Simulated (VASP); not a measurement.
# TaS2 (P6_3/mmc) in VASP: a series of runs

Runs on TaS2. Level: LDA+U. Tasks: single point.

All numbers are computed with VASP 6.6.1; they aren't measurements. Logs are shortened: lines on timing, memory, paths and dates and some standing lists are left out, and cuts for length are marked.

## 1. The cell of the first run

Symmetry: P6_3/mmc, No. 194, hexagonal system. Conventional cell: a = 3.314 Å, b = 3.314 Å, c = 12.097 Å, α = 90.00°, β = 90.00°, γ = 120.00°. Within 3.4 Å of Ta (site symmetry -6m2) lie 6 S at 2.47 Å and 6 Ta at 3.31 Å. Within 3.6 Å of S (site symmetry 3m) lie 3 Ta at 2.47 Å and 10 S at 3.12 to 3.50 Å.

## 2. Single point, LDA+U, collinear spin

INCAR reads:

```
SYSTEM = TaS2
  ALGO = Fast
  EDIFF = 1E-6
  ENCUT = 520
  ISIF = 2
  ISMEAR = 0
  ISPIN = 2
  LASPH = .TRUE.
  LCHARG = .FALSE.
  LDAU = .TRUE.
  LDAUJ = 0 0
  LDAUL = 2 -1
  LDAUPRINT = 1
  LDAUTYPE = 2
  LDAUU = 8 0
  LMAXMIX = 4
  LORBIT = 11
  LREAL = .FALSE.
  LWAVE = .FALSE.
  MAGMOM = 1 -1 0 0 0 0
  NBANDS = 36
  NELM = 150
  PREC = Accurate
  SIGMA = 0.05
```

KPOINTS reads:

```
k-points
0
G
  7 7 2
  0 0 0
```

POSCAR reads:

```
TaS2
1.0
    3.3140005200      0.0000000000      0.0000000000
   -1.6570002600      2.8700086400      0.0000000000
    0.0000000000      0.0000000000     12.0969990500
Ta S
2 4
Direct
    0.0000000000      0.0000000000      0.2500000000
    0.0000000000      0.0000000000      0.7500000000
    0.3333333333      0.6666666667      0.1212000000
    0.6666666667      0.3333333333      0.6212000000
    0.3333333333      0.6666666667      0.3788000000
    0.6666666667      0.3333333333      0.8788000000
```

Potentials or basis: VASP PAW LDA potentials, release 64 (Ta_pv, S).

On the command line:

```console
$ cat potpaw_LDA.64/Ta_pv/POTCAR potpaw_LDA.64/S/POTCAR > POTCAR
$ mpirun -np 1 vasp_std > vasp.out
```

OUTCAR:

```text
SYSTEM = TaS2
   EDIFF = 1E-6
   ENCUT = 520
   ISIF = 2
   ISMEAR = 0
   ISPIN = 2
   LASPH = .TRUE.
   LORBIT = 11
   LREAL = .FALSE.
   NELM = 150
   PREC = Accurate

 ion  position               nearest neighbor table
   1  0.000  0.000  0.250-   3 2.47   5 2.47   3 2.47   5 2.47   3 2.47   5 2.47
   2  0.000  0.000  0.750-   4 2.47   6 2.47   4 2.47   6 2.47   4 2.47   6 2.47
   3  0.333  0.667  0.121-   1 2.47   1 2.47   1 2.47
   4  0.667  0.333  0.621-   2 2.47   2 2.47   2 2.47
   5  0.333  0.667  0.379-   1 2.47   1 2.47   1 2.47
   6  0.667  0.333  0.879-   2 2.47   2 2.47   2 2.47

  LATTYP: Found a hexagonal cell.
 ALAT       =     3.3140005200
 C/A-ratio  =     3.6502707157

  Lattice vectors:

 A1 = (   3.3140005200,   0.0000000000,   0.0000000000)
 A2 = (  -1.6570002600,   2.8700086400,   0.0000000000)
 A3 = (   0.0000000000,   0.0000000000,  12.0969990500)

Analysis of symmetry for initial positions (statically):
=====================================================================
 Subroutine PRICEL returns:
 Original cell was already a primitive cell.

 Routine SETGRP: Setting up the symmetry group for a
 hexagonal supercell.

 Subroutine GETGRP returns: Found 24 space group operations
 (whereof 12 operations were pure point group operations)
 out of a pool of 24 trial point group operations.

The static configuration has the point symmetry D_3d.
 The point group associated with its full space group is D_6h.

Analysis of symmetry for dynamics (positions and initial velocities):
=====================================================================
 Subroutine PRICEL returns:
 Original cell was already a primitive cell.

 Routine SETGRP: Setting up the symmetry group for a
 hexagonal supercell.

 Subroutine GETGRP returns: Found 24 space group operations
 (whereof 12 operations were pure point group operations)
 out of a pool of 24 trial point group operations.

The dynamic configuration has the point symmetry D_3d.
 The point group associated with its full space group is D_6h.

Analysis of structural, dynamic, and magnetic symmetry:
=====================================================================
 Subroutine PRICEL returns:
 Original cell was already a primitive cell.

 Routine SETGRP: Setting up the symmetry group for a
 hexagonal supercell.

 Subroutine GETGRP returns: Found 24 space group operations
 (whereof 12 operations were pure point group operations)
 out of a pool of 24 trial point group operations.

The overall configuration has the point symmetry D_3d.
 The point group associated with its full space group is D_6h.

 Subroutine INISYM returns: Found 24 space group operations
 (whereof 12 operations are pure point group operations),
 and found     1 'primitive' translations

----------------------------------------------------------------------------------------

                                     Primitive cell

  volume of cell :     115.0571

  direct lattice vectors                    reciprocal lattice vectors
     3.314000520  0.000000000  0.000000000     0.301750104  0.174215503  0.000000000
    -1.657000260  2.870008640  0.000000000     0.000000000  0.348431007  0.000000000
     0.000000000  0.000000000 12.096999050     0.000000000  0.000000000  0.082665130

  length of vectors
[... 153 lines left out ...]
  o =  0.2307  v =  0.0000  0.0000  0.0000  0.0000  0.0000  0.0000  0.0000  0.0000  1.0000 -0.0000      0.0000  0.0000  0.0000  0.0000  0.0000  0.0000  0.0000  0.0000  0.0000  0.0000
  o =  0.2307  v =  0.0000  0.0000  0.0000  0.0000  0.0000  0.0000 -1.0000  0.0000  0.0000 -0.0000      0.0000  0.0000  0.0000  0.0000  0.0000  0.0000  0.0000  0.0000  0.0000  0.0000
  o =  0.2417  v =  0.0000 -0.0000 -0.0000 -1.0000 -0.0000  0.0000  0.0000  0.0000  0.0000  0.0000      0.0000  0.0000  0.0000  0.0000  0.0000  0.0000  0.0000  0.0000  0.0000  0.0000
  o =  0.2417  v =  0.0000  1.0000  0.0000 -0.0000 -0.0000  0.0000  0.0000  0.0000  0.0000  0.0000      0.0000  0.0000  0.0000  0.0000  0.0000  0.0000  0.0000  0.0000  0.0000  0.0000
  o =  0.2722  v =  0.0000 -0.0000 -0.0000 -0.0000 -1.0000  0.0000  0.0000  0.0000  0.0000  0.0000      0.0000  0.0000  0.0000  0.0000  0.0000  0.0000  0.0000  0.0000  0.0000  0.0000
  o =  0.2722  v =  1.0000  0.0000  0.0000  0.0000  0.0000  0.0000  0.0000  0.0000  0.0000  0.0000      0.0000  0.0000  0.0000  0.0000  0.0000  0.0000  0.0000  0.0000  0.0000  0.0000

atom =   2  type =  1  l = 2

 onsite density matrix

spin component  1

  0.1329 -0.0000  0.0000  0.0000 -0.0000
 -0.0000  0.2307  0.0000 -0.0000  0.0000
  0.0000  0.0000  0.0847 -0.0000  0.0000
  0.0000 -0.0000 -0.0000  0.2307 -0.0000
 -0.0000  0.0000  0.0000 -0.0000  0.1329

spin component  2

  0.2722  0.0000 -0.0000 -0.0000 -0.0000
  0.0000  0.2417 -0.0000 -0.0000 -0.0000
 -0.0000 -0.0000  0.2224 -0.0000  0.0000
 -0.0000 -0.0000 -0.0000  0.2417  0.0000
 -0.0000 -0.0000  0.0000  0.0000  0.2722

 occupancies and eigenvectors

  o =  0.0847  v =  0.0000 -0.0000 -1.0000 -0.0000  0.0000  0.0000  0.0000  0.0000  0.0000  0.0000      0.0000  0.0000  0.0000  0.0000  0.0000  0.0000  0.0000  0.0000  0.0000  0.0000
  o =  0.1329  v =  0.0000  0.0000 -0.0000 -0.0000 -1.0000  0.0000  0.0000  0.0000  0.0000  0.0000      0.0000  0.0000  0.0000  0.0000  0.0000  0.0000  0.0000  0.0000  0.0000  0.0000
  o =  0.1329  v =  1.0000  0.0000  0.0000  0.0000  0.0000  0.0000  0.0000  0.0000  0.0000  0.0000      0.0000  0.0000  0.0000  0.0000  0.0000  0.0000  0.0000  0.0000  0.0000  0.0000
  o =  0.2224  v =  0.0000  0.0000  0.0000  0.0000  0.0000  0.0000  0.0000  1.0000  0.0000 -0.0000      0.0000  0.0000  0.0000  0.0000  0.0000  0.0000  0.0000  0.0000  0.0000  0.0000
  o =  0.2307  v =  0.0000  0.0000 -0.0000  1.0000 -0.0000  0.0000  0.0000  0.0000  0.0000  0.0000      0.0000  0.0000  0.0000  0.0000  0.0000  0.0000  0.0000  0.0000  0.0000  0.0000
  o =  0.2307  v =  0.0000 -1.0000  0.0000  0.0000 -0.0000  0.0000  0.0000  0.0000  0.0000  0.0000      0.0000  0.0000  0.0000  0.0000  0.0000  0.0000  0.0000  0.0000  0.0000  0.0000
  o =  0.2417  v =  0.0000  0.0000  0.0000  0.0000  0.0000  0.0000 -0.0000 -0.0000 -1.0000 -0.0000      0.0000  0.0000  0.0000  0.0000  0.0000  0.0000  0.0000  0.0000  0.0000  0.0000
  o =  0.2417  v =  0.0000  0.0000  0.0000  0.0000  0.0000  0.0000  1.0000 -0.0000 -0.0000 -0.0000      0.0000  0.0000  0.0000  0.0000  0.0000  0.0000  0.0000  0.0000  0.0000  0.0000
  o =  0.2722  v =  0.0000  0.0000  0.0000  0.0000  0.0000  0.0000 -0.0000 -0.0000  0.0000 -1.0000      0.0000  0.0000  0.0000  0.0000  0.0000  0.0000  0.0000  0.0000  0.0000  0.0000
  o =  0.2722  v =  0.0000  0.0000  0.0000  0.0000  0.0000  1.0000  0.0000  0.0000  0.0000  0.0000      0.0000  0.0000  0.0000  0.0000  0.0000  0.0000  0.0000  0.0000  0.0000  0.0000

 number of electron      45.9999997 magnetization       0.0000000

 Free energy of the ion-electron system (eV)
  ---------------------------------------------------
  ext. energy  EPLUGINS =         0.00000000
  ---------------------------------------------------
  free energy    TOTEN  =       -37.36413978 eV

  energy without entropy =      -37.36164324  energy(sigma->0) =      -37.36289151

 E-fermi :   5.5118     XC(G=0): -10.8221

 val. band max:        5.3024431884   @ k =   0.2857   0.2857   0.5000
 cond. band min:       5.5433644214   @ k =   0.2857  -0.0000   0.0000
 fundamental gap:      0.2409212330
 Fermi energy:         5.5117839768

 spin component 1

 k-point     1 :       0.0000    0.0000    0.0000
  band No.  band energies     occupation
      1     -31.1213      1.00000
      2     -31.0045      1.00000
      3     -31.0045      1.00000
      4     -30.9254      1.00000
      5     -30.7430      1.00000
      6     -30.7430      1.00000
[... 597 lines left out ...]
     34      11.8789      0.00000
     35      12.4761      0.00000
 Fermi energy:         5.5117839768

 spin component 2

 k-point     1 :       0.0000    0.0000    0.0000
  band No.  band energies     occupation
      1     -31.1213      1.00000
      2     -31.0045      1.00000
      3     -31.0045      1.00000
      4     -30.9254      1.00000
      5     -30.7430      1.00000
      6     -30.7430      1.00000
[... 597 lines left out ...]
     34      11.8789      0.00000
     35      12.4761      0.00000
 [bands above 35 left out]

------------------------ aborting loop because EDIFF is reached ----------------------------------------

  FORCE on cell =-STRESS in cart. coord.  units (eV):
  Direction    XX          YY          ZZ          XY          YZ          ZX
  --------------------------------------------------------------------------------------
  -------------------------------------------------------------------------------------
  Total        4.2590941      4.2590941      4.0747136      0.0000000      0.0000000      0.0000000
  in kB       59.3081519     59.3081519     56.7406430      0.0000000      0.0000000      0.0000000
  external PRESSURE =      58.4523156 kB  Pullay stress =       0.0000000 kB

 VOLUME and BASIS-vectors are now :
 -----------------------------------------------------------------------------
  energy-cutoff  :      520.00
  volume of cell :      115.06
      direct lattice vectors                 reciprocal lattice vectors
     3.314000520  0.000000000  0.000000000     0.301750104  0.174215503  0.000000000
    -1.657000260  2.870008640  0.000000000     0.000000000  0.348431007  0.000000000
     0.000000000  0.000000000 12.096999050     0.000000000  0.000000000  0.082665130

 POSITION                                       TOTAL-FORCE (eV/Angst)
 -----------------------------------------------------------------------------------
      0.00000      0.00000      3.02425         0.000000     -0.000000     -0.000000
      0.00000      0.00000      9.07275        -0.000000      0.000000     -0.000000
     -0.00000      1.91334      1.46616        -0.000000      0.000000     -0.717935
      1.65700      0.95667      7.51466         0.000000     -0.000000     -0.717935
     -0.00000      1.91334      4.58234        -0.000000      0.000000      0.717935
      1.65700      0.95667     10.63084         0.000000     -0.000000      0.717935
 -----------------------------------------------------------------------------------
    total drift:                                0.000000      0.000000      0.000000

  FREE ENERGIE OF THE ION-ELECTRON SYSTEM (eV)
  ---------------------------------------------------
  free  energy   TOTEN  =       -37.3641397803 eV

  energy  without entropy=      -37.3616432370  energy(sigma->0) =      -37.36289151

 total charge

# of ion       s       p       d       tot
------------------------------------------
    1        0.334   6.251   2.022   8.606
    2        0.334   6.251   2.022   8.606
    3        1.350   2.412   0.000   3.762
    4        1.350   2.412   0.000   3.762
    5        1.350   2.412   0.000   3.762
    6        1.350   2.412   0.000   3.762
--------------------------------------------------
tot          6.066  22.151   4.043  32.259

 magnetization (x)

# of ion       s       p       d       tot
------------------------------------------
    1        0.004   0.009   0.432   0.446
    2       -0.004  -0.009  -0.432  -0.446
    3       -0.000   0.002   0.000   0.002
    4        0.000  -0.002   0.000  -0.002
    5       -0.000   0.002   0.000   0.002
    6        0.000  -0.002   0.000  -0.002
--------------------------------------------------
tot          0.000   0.000   0.000   0.000
```

Run time: 2 min. Hardware: 1 thread of AMD EPYC 9R45 (Zen 5), shared host; peak memory 0.23 GiB.

What came out:

```
Free energy                                           : -37.3641 eV
Pressure                                              : 5.8 GPa
Largest force                                         : 0.718 eV/Å
Band gap on the k mesh                                : zero (filled and empty bands overlap)
Net moment                                            : 0.00 μB per cell
Site moments                                          : Ta +0.45, -0.45; S +0.00, -0.00 (each value once) μB
Valence electrons inside the program's atomic spheres : Ta 8.61; S 3.76
```

Forces on the atoms (eV/Å):
```
Ta   0.000  0.000  0.000
Ta   0.000  0.000  0.000
S    0.000  0.000 -0.718
S    0.000  0.000 -0.718
S    0.000  0.000  0.718
S    0.000  0.000  0.718
```

Eigenvalues of the final occupation matrices:
| site | spin | trace | eigenvalues |
| --- | --- | --- | --- |
| site 1 d | 1 | 1.25 | 0.22 0.24 0.24 0.27 0.27 |
| site 1 d | 2 | 0.81 | 0.08 0.13 0.13 0.23 0.23 |
| site 2 d | 1 | 0.81 | 0.08 0.13 0.13 0.23 0.23 |
| site 2 d | 2 | 1.25 | 0.22 0.24 0.24 0.27 0.27 |

Caveat: the cell stands under pressure; spin-orbit coupling is left out, which moves the levels of the heavy elements.

## 3. Single point, LDA+U, collinear spin

INCAR reads:

```
SYSTEM = TaS2
PREC = Accurate
ENCUT = 520
EDIFF = 1E-6
ISMEAR = 0
SIGMA = 0.05
LREAL = .FALSE.
LASPH = .TRUE.
NELM = 150
ALGO = Normal
ISIF = 2
LWAVE = .FALSE.
LCHARG = .TRUE.
ISPIN = 2
MAGMOM = 0.72 -0.72 -0.08 0.08 -0.08 0.08
LORBIT = 11
LMAXMIX = 4
LDAU = .TRUE.
LDAUTYPE = 2
LDAUL = 2 -1
LDAUU = 8 0
LDAUJ = 0 0
LDAUPRINT = 1
LELF = .TRUE.
LVHAR = .TRUE.
NBANDS = 36
```

KPOINTS reads:

```
Automatic mesh
0
G
  7 7 2
  0 0 0
```

POSCAR is that of step 2.

Potentials or basis: VASP PAW LDA potentials, release 64 (Ta_pv, S).

On the command line:

```console
$ cat potpaw_LDA.64/Ta_pv/POTCAR potpaw_LDA.64/S/POTCAR > POTCAR
$ mpirun -np 1 vasp_std > vasp.out
```

It took 2 min on 1 thread of AMD EPYC 9R45 (Zen 5), shared host; peak memory 0.24 GiB.

It converged, with:

```yaml
Free_energy: -37.3641 eV
Pressure: 5.8 GPa
Largest_force: 0.718 eV/Å
Band_gap_on_the_k_mesh: zero (filled and empty bands overlap)
Net_moment: 0.00 μB per cell
Site_moments: Ta +0.45, -0.45; S +0.00, -0.00 (each value once) μB
Valence_electrons_inside_the_program's_atomic_spheres: Ta 8.61; S 3.76
```

Forces in eV/Å, atoms in the order of the input:
```
Ta   0.000  0.000  0.000
Ta   0.000  0.000  0.000
S    0.000  0.000 -0.718
S    0.000  0.000 -0.718
S    0.000  0.000  0.718
S    0.000  0.000  0.718
```

Stress tensor (GPa, compression positive):
```
5.93 0.00 0.00
0.00 5.93 0.00
0.00 0.00 5.67
```

Levels at points of the mesh, in eV from the Fermi level:
Spin up:
```
           k point  band 19  band 20  band 21  band 22  band 23  band 24  band 25  band 26  band 27  band 28
(0.00, 0.00, 0.00)    -1.77    -1.64    -1.64    -0.81     0.49     1.83     2.78     2.78     2.81     2.81
(0.00, 0.00, 0.50)    -1.77    -1.77    -1.64    -1.64     0.99     1.75     2.75     2.75     2.84     2.84
```
Spin down:
| k point | band 20 | band 21 | band 22 | band 23 | band 24 | band 25 | band 26 | band 27 |
| --- | --- | --- | --- | --- | --- | --- | --- | --- |
| (0.00, 0.00, 0.00) | -1.64 | -1.64 | -0.81 | 0.49 | 1.83 | 2.78 | 2.78 | 2.81 |
| (0.00, 0.00, 0.50) | -1.77 | -1.64 | -1.64 | 0.99 | 1.75 | 2.75 | 2.75 | 2.84 |

Eigenvalues of the final occupation matrices:
| site | spin | trace | eigenvalues |
| --- | --- | --- | --- |
| site 1 d | 1 | 1.25 | 0.22 0.24 0.24 0.27 0.27 |
| site 1 d | 2 | 0.81 | 0.08 0.13 0.13 0.23 0.23 |
| site 2 d | 1 | 0.81 | 0.08 0.13 0.13 0.23 0.23 |
| site 2 d | 2 | 1.25 | 0.22 0.24 0.24 0.27 0.27 |

Caveat: the cell stands under pressure; spin-orbit coupling is left out, which moves the levels of the heavy elements.
